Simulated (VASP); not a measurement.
## GaSb: single point with HSE06

GaSb:

```
Ga Sb
1.0
     0.00000    3.06588    3.06588
     3.06588    0.00000    3.06588
     3.06588    3.06588    0.00000
Ga Sb
1 1
Direct
  0.00000 0.00000 0.00000
  0.25000 0.25000 0.25000
```

```
Program             : VASP 6.6.1
Task                : single point
Functional          : HSE06
Potentials or basis : VASP PAW PBE potentials, release 64 (Ga_d, Sb)
Cutoff              : 520 eV
k mesh              : 4 × 4 × 4
Occupations         : fermi-dirac, width 0.02 eV
Spin                : non-collinear spin, zero start, spin-orbit coupling
Starting moments    : [[0.0, 0.0, 0.0], [0.0, 0.0, 0.0]] μB
```

```json
{"Pressure": "-0.1 GPa", "Net moment": "0.00 μB per cell", "Valence electrons inside the program's atomic spheres": "Ga 11.59; Sb 2.73"}
```

Moments on the atoms (μB; x, y, z):
```
Ga  0.00 0.00 0.00
Sb  0.00 0.00 0.00
```

Run time: 74 min on 1 thread of Intel(R) Xeon(R) 6975P-C (Granite Rapids), with other jobs on the host, peak memory 0.46 GiB.

Caveat: the k points lie up to 0.44 Å⁻¹ apart; the PAW data sets were made with another functional, which shifts forces and pressure a little.
